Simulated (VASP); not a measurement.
# FeSi2 (P4/mmm) in VASP: notebook, part 2 of 2

VASP 6.6.1.

**3. Relaxation of cell and atoms, PBEsol**

This run uses another cell than the first one, of 12.19 Å³/atom.

Input file INCAR:

```
SYSTEM = FeSi2
PREC = Accurate
ENCUT = 600
EDIFF = 1E-7
ISMEAR = -1
SIGMA = 0.15
LREAL = .False.
LASPH = .True.
NELM = 100
ALGO = Normal
ISIF = 3
LWAVE = .False.
LCHARG = .False.
GGA = PS
IBRION = 2
NSW = 80
EDIFFG = -0.001
```

Input file KPOINTS:

```
regular mesh
0
Gamma
  16 16 8
  0 0 0
```

Input file POSCAR:

```
FeSi2
1.0
    2.6762815730      0.0000000000      0.0000000000
    0.0000000000      2.6762815730      0.0000000000
    0.0000000000      0.0000000000      5.1063623743
Fe Si
1 2
Direct
    0.0000000000      0.0000000000      0.0000000000
    0.5000000000      0.5000000000      0.2719321965
    0.5000000000      0.5000000000      0.7280678035
```

Potentials or basis: VASP PAW PBE potentials, release 64 (Fe, Si).

Started as:

```bash
$ cat potpaw_PBE.64/Fe/POTCAR potpaw_PBE.64/Si/POTCAR > POTCAR
$ mpirun -np 1 vasp_std > vasp.out
```

OUTCAR:

```text
SYSTEM = FeSi2
   PREC = Accurate
   ENCUT = 600
   EDIFF = 1E-7
   ISMEAR = -1
   LREAL = .False.
   LASPH = .True.
   NELM = 100
   ISIF = 3
   GGA = PS
   IBRION = 2
   NSW = 80
   EDIFFG = -0.001

 ion  position               nearest neighbor table
   1  0.000  0.000  0.000-   2 2.35   3 2.35   2 2.35   3 2.35   2 2.35   3 2.35   2 2.35   3 2.35

   2  0.500  0.500  0.272-   3 2.33   1 2.35   1 2.35   1 2.35   1 2.35   3 2.78
   3  0.500  0.500  0.728-   2 2.33   1 2.35   1 2.35   1 2.35   1 2.35   2 2.78

  LATTYP: Found a simple tetragonal cell.
 ALAT       =     2.6762815730
 C/A-ratio  =     1.9080064018

  Lattice vectors:

 A1 = (   2.6762815730,   0.0000000000,   0.0000000000)
 A2 = (   0.0000000000,   2.6762815730,   0.0000000000)
 A3 = (   0.0000000000,   0.0000000000,   5.1063623743)

Analysis of symmetry for initial positions (statically):
=====================================================================
 Subroutine PRICEL returns:
 Original cell was already a primitive cell.

 Routine SETGRP: Setting up the symmetry group for a
 simple tetragonal supercell.

 Subroutine GETGRP returns: Found 16 space group operations
 (whereof 16 operations were pure point group operations)
 out of a pool of 16 trial point group operations.

The static configuration has the point symmetry D_4h.

[... 277 lines left out ...]

------------------------ aborting loop because EDIFF is reached ----------------------------------------
[... 69 lines left out ...]
--------------------------------------- Ionic step       20  -------------------------------------------

 number of electron      15.9999999 magnetization

 Free energy of the ion-electron system (eV)
  ---------------------------------------------------
  ext. energy  EPLUGINS =         0.00000000
  ---------------------------------------------------
  free energy    TOTEN  =       -21.99168172 eV

  energy without entropy =      -21.90909343  energy(sigma->0) =      -21.95038757

 E-fermi :   9.9354     XC(G=0): -12.1063

 val. band max:        9.9341351723   @ k =   0.3125   0.2500   0.0000
 cond. band min:       9.9571202437   @ k =   0.3750   0.3750   0.2500
 fundamental gap:      0.0229850714
 Fermi energy:         9.9353831911

 k-point     1 :       0.0000    0.0000    0.0000
  band No.  band energies     occupation
      1      -4.0028      2.00000
      2       0.8151      2.00000
      3       1.9812      2.00000
      4       6.3964      2.00000
      5       8.3421      1.99995
      6       8.4915      1.99987
      7       8.4915      1.99987
      8       9.3712      1.95454
      9      14.5737      0.00000
     10      14.5737      0.00000
     11      16.5808      0.00000
     12      17.1345      0.00000
[... 331 lines left out ...]
 k-point    24 :       0.5000    0.1250    0.0000
  band No.  band energies     occupation
      1       0.2577      2.00000
      2       2.3008      2.00000
      3       3.2488      2.00000
      4       5.4425      2.00000
      5       6.0453      2.00000
      6       7.0833      2.00000
      7       8.0471      1.99999
      8       9.2258      1.98251
      9      10.1005      0.49914
     10      11.5033      0.00006
     11      12.3722      0.00000
     12      15.3119      0.00000

 [... further k-points ...]
[... 5 lines left out ...]
  --------------------------------------------------------------------------------------
  -------------------------------------------------------------------------------------
  Total        0.0026763      0.0026763     -0.0025932      0.0000000      0.0000000     -0.0000000
  in kB        0.1167604      0.1167604     -0.1131347      0.0000000      0.0000000     -0.0000000
  external PRESSURE =       0.0401287 kB  Pullay stress =       0.0000000 kB
[... 18 lines left out ...]
  FREE ENERGIE OF THE ION-ELECTRON SYSTEM (eV)
  ---------------------------------------------------
  free  energy   TOTEN  =       -21.9916817162 eV

  energy  without entropy=      -21.9090934263  energy(sigma->0) =      -21.95038757

 reached required accuracy - stopping structural energy minimisation
```

CONTCAR:

```text
FeSi2
   1.00000000000000
     2.6811503097269682    0.0000000000000000    0.0000000000000000
     0.0000000000000000    2.6811503097269682    0.0000000000000000
     0.0000000000000000    0.0000000000000000    5.1086167590972575
  Fe              Si
     1     2
Direct
     0.0000000000000000    0.0000000000000000    0.0000000000000000
     0.5000000000000000    0.5000000000000000    0.2716725683515339
     0.5000000000000000    0.5000000000000000    0.7283274316484663

  0.00000000E+00  0.00000000E+00  0.00000000E+00
  0.00000000E+00  0.00000000E+00  0.00000000E+00
  0.00000000E+00  0.00000000E+00  0.00000000E+00
```

It took 5.8 min on 1 thread of Intel Xeon Platinum 8488C (Sapphire Rapids), shared host; peak memory 0.27 GiB.

Results:

```yaml
Free_energy: -21.9917 eV
Relaxed_volume: 12.24 Å³/atom
Relaxed_cell: a = 2.681 Å, b = 2.681 Å, c = 5.109 Å, α = 90.00°, β = 90.00°, γ = 90.00°
Space_group_after_relaxing_to_0.1_Å: P4/mmm (No. 123)
Energy_gained_by_relaxing: 0.1 meV/atom
Ionic_steps: 20
Pressure_after_relaxing: 0.0 GPa
Band_gap_on_the_k_mesh: zero (bands 8 and 9 overlap by 0.37 eV)
```

Step by step:
```csv
step,energy change (eV),largest force (eV/Å),pressure (GPa),volume (Å³)
1,0.0000,0.0137,0.74,36.57
2,0.0001,0.0353,-0.85,36.87
3,-0.0003,0.0241,-0.02,36.72
4,-0.0003,0.0243,-0.04,36.72
5,-0.0004,0.0036,-0.01,36.72
6,-0.0004,0.0029,-0.02,36.72
7,-0.0004,0.0025,-0.04,36.72
8,-0.0004,0.0000,0.07,36.71
9,-0.0004,0.0017,0.02,36.72
10,-0.0004,0.0017,0.02,36.72
11,-0.0004,0.0023,-0.08,36.72
12,-0.0004,0.0014,0.09,36.72
13,-0.0004,0.0021,-0.03,36.72
14,-0.0004,0.0017,0.04,36.72
15,-0.0004,0.0020,-0.05,36.73
16,-0.0004,0.0009,0.00,36.72
17,-0.0004,0.0010,-0.06,36.72
18,-0.0004,0.0006,0.04,36.72
19,-0.0004,0.0009,-0.03,36.72
20,-0.0004,0.0008,0.00,36.72
```

Final structure:
```yaml
crystal:
  lattice:
    - [2.68115, 0.00000, 0.00000]
    - [0.00000, 2.68115, 0.00000]
    - [0.00000, 0.00000, 5.10862]
  atoms:
    - { symbol: Fe, position: [0.00000, 0.00000, 0.00000] }
    - { symbol: Si, position: [0.50000, 0.50000, 0.27167] }
    - { symbol: Si, position: [0.50000, 0.50000, 0.72833] }
```

Caveat: the PAW data sets were made with another functional, which shifts forces and pressure a little; the run has no spin polarisation. Zero-point motion and thermal expansion aren't in these numbers.

The gap in the log of VASP goes by the Fermi energy; the results here count the filled bands.